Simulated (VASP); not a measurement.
# In2CuO4 (P1) in VASP: single point with PBE

Aim: the single point of In2CuO4 with PBE.

All numbers are computed with VASP 6.6.1; they aren't measurements. Logs are shortened: lines on timing, memory, paths and dates and some standing lists are left out, and cuts for length are marked.

## (1) The cell of the first run

The typed cell holds 7 atoms: a = 6.805 Å, b = 6.912 Å, c = 6.585 Å, α = 146.67°, β = 144.65°, γ = 47.95°.

## (2) Single point, PBE

Contents of INCAR:

```
  PREC = Accurate
  ENCUT = 600
  EDIFF = 1E-6
  ISMEAR = -1
  SIGMA = 0.15
  LREAL = False
  LASPH = True
  NELM = 120
  ALGO = Normal
  ISIF = 2
  LWAVE = False
  LCHARG = True
  GGA = PE
  LELF = True
  LVHAR = True
  NBANDS = 40
  GGA_COMPAT = False
```

Contents of KPOINTS:

```
Automatic mesh
0
Gamma
  2 2 3
  0.5 0.5 0
```

Contents of POSCAR:

```
In2CuO4
1.0
   -1.6287602663      2.2144082833      6.2246822265
    2.2162452943     -1.8209506067      6.2882393760
    1.6623314164      1.8545217568     -6.0957995899
Cu O In
1 4 2
Direct
    0.7705180000      0.0170440000      0.8716510000
    1.2996410000     -0.0305040000      1.3178360000
    0.8058140000      0.5368140000      1.3862960000
    1.5027490000      0.2501370000      1.3262260000
    1.0578680000      0.7766170000      1.3615550000
    1.1365250000      0.4085790000      0.8784570000
    1.4681930000      0.6624750000      0.8729830000
```

Potentials or basis: VASP PAW PBE potentials, release 64 (Cu, O, In_d).

Run with:

```
$ cat potpaw_PBE.64/Cu/POTCAR potpaw_PBE.64/O/POTCAR potpaw_PBE.64/In_d/POTCAR > POTCAR
$ mpirun -np 1 vasp_std > vasp.out
```

OUTCAR:

```text
PREC = Accurate
   ENCUT = 600
   EDIFF = 1E-6
   ISMEAR = -1
   LREAL = False
   LASPH = True
   NELM = 120
   ISIF = 2
   GGA = PE

 ion  position               nearest neighbor table
   1  0.771  0.017  0.872-   3 1.94   3 1.98   2 2.01   2 2.12   6 3.10   6 3.16   6 3.23   7 3.35
                             6 3.38
   2  0.300  0.969  0.318-   1 2.01   1 2.12   7 2.50   6 2.53   6 2.74   7 2.98
   3  0.806  0.537  0.386-   1 1.94   1 1.98   6 2.57   7 2.65   6 2.88   7 2.89
   4  0.503  0.250  0.326-   7 2.12   7 2.31   6 2.42   6 2.67
   5  0.058  0.777  0.362-   6 2.08   7 2.43   7 2.45   6 2.50
   6  0.137  0.409  0.878-   5 2.08   4 2.42   5 2.50   2 2.53   3 2.57   4 2.67   2 2.74   3 2.88
                             1 3.10   1 3.16   1 3.23   1 3.38   7 3.59   7 3.61   7 3.70   7 3.99
   7  0.468  0.662  0.873-   4 2.12   4 2.31   5 2.43   5 2.45   2 2.50   3 2.65   3 2.89   2 2.98
                             1 3.35   6 3.59   6 3.61   6 3.70   6 3.99

  LATTYP: Found a triclinic cell.
 ALAT       =     4.0711091151
 B/A-ratio  =     1.3692207099
 C/A-ratio  =     1.7592308377
 COS(alpha) =     0.0003254543
 COS(beta)  =     0.3446626480
 COS(gamma) =     0.7174924743

  Lattice vectors:

 A1 = (   0.0335711501,   4.0689300401,   0.1288826366)
 A2 = (  -3.8450055606,   4.0353588900,  -0.0635571495)
 A3 = (   2.2498164444,   2.2479794334,   6.4171220126)

Analysis of symmetry for initial positions (statically):
=====================================================================
 Subroutine PRICEL returns:
 Original cell was already a primitive cell.

 Routine SETGRP: Setting up the symmetry group for a
 triclinic supercell.

 Subroutine GETGRP returns: Found  1 space group operations
 (whereof  1 operations were pure point group operations)
 out of a pool of  2 trial point group operations.

The static configuration has the point symmetry C_1 .

Analysis of symmetry for dynamics (positions and initial velocities):
=====================================================================
 Subroutine PRICEL returns:
 Original cell was already a primitive cell.

 Routine SETGRP: Setting up the symmetry group for a
 triclinic supercell.

 Subroutine GETGRP returns: Found  1 space group operations
 (whereof  1 operations were pure point group operations)
 out of a pool of  2 trial point group operations.

The dynamic configuration has the point symmetry C_1 .

 Subroutine INISYM returns: Found  1 space group operations
 (whereof  1 operations are pure point group operations),
 and found     1 'primitive' translations

----------------------------------------------------------------------------------------

                                     Primitive cell

  volume of cell :      98.4045

  direct lattice vectors                    reciprocal lattice vectors
    -1.628760266  2.214408283  6.224682226    -0.005706314  0.243514617  0.072528200
     2.216245294 -1.820950607  6.288239376     0.254484371 -0.004256806  0.068103129
     1.662331416  1.854521757 -6.095799590     0.256691288  0.244272023 -0.019732641

  length of vectors
     6.804640539  6.911552558  6.584935028     0.254150095  0.263473816  0.354892400

  position of ions in fractional coordinates (direct lattice)
     0.770518000  0.017044000  0.871651000
     0.299641000  0.969496000  0.317836000
     0.805814000  0.536814000  0.386296000
     0.502749000  0.250137000  0.326226000
     0.057868000  0.776617000  0.361555000
     0.136525000  0.408579000  0.878457000
     0.468193000  0.662475000  0.872983000

  ion indices of the primitive-cell ions
   primitive index   ion index
                 1           1
                 2           2
                 3           3
                 4           4
                 5           5
                 6           6
                 7           7

----------------------------------------------------------------------------------------

 KPOINTS: Automatic mesh

Automatic generation of k-mesh.
 Grid dimensions read from file:
 generate k-points for:    2    2    3

 Generating k-lattice:

  Cartesian coordinates                     Fractional coordinates (reciprocal lattice)
    -0.002853157  0.121757309  0.036264100     0.500000000  0.000000000 -0.000000000
     0.127242185 -0.002128403  0.034051565     0.000000000  0.500000000  0.000000000
     0.085563763  0.081424008 -0.006577547     0.000000000  0.000000000  0.333333333

  Length of vectors
     0.127075047  0.131736908  0.118297467

  Shift w.r.t. Gamma in fractional coordinates (k-lattice)
     0.500000000  0.500000000  0.000000000

 Subroutine IBZKPT returns following result:
 ===========================================

 Found      6 irreducible k-points:

 Following reciprocal coordinates:
            Coordinates               Weight
  0.250000  0.250000 -0.000000      2.000000
 -0.250000  0.250000  0.000000      2.000000
  0.250000  0.250000  0.333333      2.000000
 -0.250000  0.250000  0.333333      2.000000
  0.250000 -0.250000  0.333333      2.000000
 -0.250000 -0.250000  0.333333      2.000000
   k-points           NKPTS =      6   k-points in BZ     NKDIM =      6   number of bands    NBANDS=     40
   number of dos      NEDOS =    301   number of ions     NIONS =      7
   total plane-waves  NPLWV = 163296
   dimension x,y,z NGX =    54 NGY =   56 NGZ =   54
   dimension x,y,z NGXF=   108 NGYF=  112 NGZF=  108
   ions per type =               1   4   2
   NGX,Y,Z   is equivalent  to a cutoff of  13.19, 13.47, 13.63 a.u.
   NGXF,Y,Z  is equivalent  to a cutoff of  26.39, 26.94, 27.27 a.u.
 SYSTEM =  unknown system
   PREC   = accura    normal or accurate (medium, high low for compatibility)
   ISTART =      0    job   : 0-new  1-cont  2-samecut
   ICHARG =      2    charge: 1-file 2-atom 10-const
   ISPIN  =      1    spin polarized calculation?
   LNONCOLLINEAR =      F non collinear calculations
   LSORBIT =      F    spin-orbit coupling
   LASPH  =      T    aspherical Exc in radial PAW
   ENCUT  =  600.0 eV  44.10 Ry    6.64 a.u.  13.59 13.80 13.15*2*pi/ulx,y,z
   NELM   =    120;   NELMIN=  2; NELMDL= -5     # of ELM steps
   EDIFF  = 0.1E-05   stopping-criterion for ELM
   LREAL  =      F    real-space projection
   EDIFFG = 0.1E-04   stopping-criterion for IOM
   NSW    =      0    number of steps for IOM
   IBRION =     -1    ionic relax: 0-MD 1-quasi-New 2-CG
   NFREE  =      0    steps in history (QN), initial steepest desc. (CG)
   ISIF   =      2    stress and relaxation
   ISYM   =      2    0-nonsym 1-usesym 2-fastsym
   POTIM  = 0.5000    time-step for ionic-motion
   TEBEG  =    0.0;   TEEND  =   0.0 temperature during run
   PSTRESS=    0.0 pullay stress
   NELECT =      61.0000    total number of electrons
   NUPDOWN=      -1.0000    fix difference up-down
   EMIN   =  10.00;   EMAX   =-10.00  energy-range for DOS
   EFERMI =   0.00;   METHOD = LEGACY
   ISMEAR =    -1;   SIGMA  =   0.15  broadening in eV -4-tet -1-fermi 0-gaus
   EFERMI_NEDOS =   21; number of points for ismear=-14 and -15
   IALGO  =     38    algorithm
   IMIX   =      4    mixing-type and parameters
     AMIX     =   0.40;   BMIX     =  1.00
     AMIX_MAG =   1.60;   BMIX_MAG =  1.00
  volume/ion in A,a.u.               =      14.06        94.87
  Fermi-wavevector in a.u.,A,eV,Ry     =   1.395875  2.637821 26.510501  1.948467
  Thomas-Fermi vector in A             =   2.519284
   LORBIT       =      0    0 simple, 1 ext, 2 COOP (PROOUT), +10 PAW based schemes
   GGA     = PE    functional components
   LHFCALC =     F    Hartree Fock is set to
   AEXX    =    0.0000 exact exchange contribution
   IVDW    =     0    specifies the selected vdW correction
   LEPSILON=     F    determine dielectric tensor
   LRPA    =     F    only Hartree local field effects (RPA)
 non-spin polarized calculation
  energy-cutoff  :      600.00
  volume of cell :       98.40
 maximum number of plane-waves:      3288
 NGX is ok and might be reduce to    54

 number of electron      61.0000000 magnetization

 Free energy of the ion-electron system (eV)
  ---------------------------------------------------
  ext. energy  EPLUGINS =         0.00000000
  ---------------------------------------------------
  free energy    TOTEN  =       -34.71213335 eV

  energy without entropy =      -34.60049040  energy(sigma->0) =      -34.65631188

 E-fermi :   4.7525     XC(G=0): -10.5934

 val. band max:        4.4308533041   @ k =   0.2500  -0.2500   0.3333
 cond. band min:       5.0307543142   @ k =  -0.2500   0.2500   0.0000
 fundamental gap:      0.5999010101
 Fermi energy:         4.7524786992

 k-point     1 :       0.2500    0.2500   -0.0000
  band No.  band energies     occupation
      1     -13.0574      2.00000
      2     -12.5154      2.00000
      3     -12.3410      2.00000
      4     -12.0805      2.00000
      5      -9.1162      2.00000
      6      -9.0947      2.00000
[... 32 lines left out ...]
     39      12.9473      0.00000
     40      14.3202      0.00000

 k-point     2 :      -0.2500    0.2500    0.0000
  band No.  band energies     occupation
      1     -13.0381      2.00000
      2     -12.4969      2.00000
      3     -12.3591      2.00000
      4     -12.1085      2.00000
      5      -9.1171      2.00000
      6      -9.0953      2.00000
[... 32 lines left out ...]
     39      13.3260      0.00000
     40      14.1979      0.00000

 k-point     3 :       0.2500    0.2500    0.3333
  band No.  band energies     occupation
      1     -12.7146      2.00000
      2     -12.5205      2.00000
      3     -12.3485      2.00000
      4     -12.1907      2.00000
      5      -9.1330      2.00000
      6      -9.0908      2.00000
[... 32 lines left out ...]
     39      13.1435      0.00000
     40      14.3006      0.00000

 k-point     4 :      -0.2500    0.2500    0.3333
  band No.  band energies     occupation
      1     -12.9363      2.00000
      2     -12.4498      2.00000
      3     -12.3859      2.00000
      4     -12.1606      2.00000
      5      -9.1366      2.00000
      6      -9.1285      2.00000
[... 32 lines left out ...]
     39      13.9525      0.00000
     40      14.3330      0.00000

 k-point     5 :       0.2500   -0.2500    0.3333
  band No.  band energies     occupation
      1     -12.9216      2.00000
      2     -12.6138      2.00000
      3     -12.4574      2.00000
      4     -12.1065      2.00000
      5      -9.1136      2.00000
      6      -9.0874      2.00000
[... 32 lines left out ...]
     39      13.9520      0.00000
     40      14.6730      0.00000

 k-point     6 :      -0.2500   -0.2500    0.3333
  band No.  band energies     occupation
      1     -13.3335      2.00000
      2     -12.6837      2.00000
      3     -12.2756      2.00000
      4     -11.8691      2.00000
      5      -9.1435      2.00000
      6      -9.1013      2.00000
[... 32 lines left out ...]
     39      13.1677      0.00000
     40      13.9882      0.00000

------------------------ aborting loop because EDIFF is reached ----------------------------------------

  FORCE on cell =-STRESS in cart. coord.  units (eV):
  Direction    XX          YY          ZZ          XY          YZ          ZX
  --------------------------------------------------------------------------------------
  -------------------------------------------------------------------------------------
  Total       -6.7248909     -6.9349649     -9.9101299     -0.7579795      0.4592445     -1.5463942
  in kB     -109.4916574   -112.9119891   -161.3522902    -12.3410817      7.4772122    -25.1776971
  external PRESSURE =    -127.9186456 kB  Pullay stress =       0.0000000 kB

 VOLUME and BASIS-vectors are now :
 -----------------------------------------------------------------------------
  energy-cutoff  :      600.00
  volume of cell :       98.40
      direct lattice vectors                 reciprocal lattice vectors
    -1.628760266  2.214408283  6.224682226    -0.005706314  0.243514617  0.072528200
     2.216245294 -1.820950607  6.288239376     0.254484371 -0.004256806  0.068103129
     1.662331416  1.854521757 -6.095799590     0.256691288  0.244272023 -0.019732641

 POSITION                                       TOTAL-FORCE (eV/Angst)
 -----------------------------------------------------------------------------------
      0.23176      3.29170     -0.41000        -0.067831      0.281256      0.689995
      2.18895     -0.51244      6.02413         0.132195     -0.211470     -0.378827
      0.51939      1.52328      6.03677        -0.857910      0.059013     -0.364112
      0.27780      1.26280      2.71377        -0.261654      0.493174      0.174465
      2.22794     -0.61553      3.03980         0.797390     -0.603402     -0.131105
      2.14343      1.18744     -1.93583        -0.890399      0.104438     -0.852910
      2.15682      1.44940      1.75862         1.148210     -0.123010      0.862493
 -----------------------------------------------------------------------------------
    total drift:                               -0.000074      0.000181     -0.000360

  FREE ENERGIE OF THE ION-ELECTRON SYSTEM (eV)
  ---------------------------------------------------
  free  energy   TOTEN  =       -34.7121333539 eV

  energy  without entropy=      -34.6004903973  energy(sigma->0) =      -34.65631188
```

Wall time 97 s (1 thread of Intel Xeon 8481C, shared host); peak memory 0.38 GiB.

Results:

| Property | Result |
| --- | --- |
| Free energy | -34.7121 eV |
| Pressure | -12.8 GPa |
| Largest force | 1.441 eV/Å |
| Band gap on the k mesh | zero (an odd number of electrons rules out a gap without spin polarisation) |

Forces on the atoms (eV/Å):
```
Cu  -0.068  0.281  0.690
O    0.132 -0.211 -0.379
O   -0.858  0.059 -0.364
O   -0.262  0.493  0.174
O    0.797 -0.603 -0.131
In  -0.890  0.104 -0.853
In   1.148 -0.123  0.862
```

Stress tensor (GPa, compression positive):
```
-10.95  -1.23  -2.52
 -1.23 -11.29   0.75
 -2.52   0.75 -16.14
```

Levels at points of the mesh, in eV from the Fermi level:
| k point | band 28 | band 29 | band 30 | band 31 | band 32 | band 33 |
| --- | --- | --- | --- | --- | --- | --- |
| (0.25, 0.25, 0.00) | -1.38 | -1.11 | -0.54 | 0.29 | 1.36 | 2.94 |

Caveat: the k points lie up to 0.66 Å⁻¹ apart, too coarse for converged energies and pressures of a metal; spin-orbit coupling is left out, which moves the levels of the heavy elements; an odd number of electrons without spin polarisation forces a metal; a magnetic or distorted state may lie lower; semilocal functionals often make such compounds metallic where correlation or magnetic order opens a gap, which also shifts bond lengths. With open d or f shells a metallic result of PBE can be an artefact of self-interaction; +U or a hybrid may open a gap.

The gap in the log of VASP goes by the Fermi energy; the results here count the filled bands.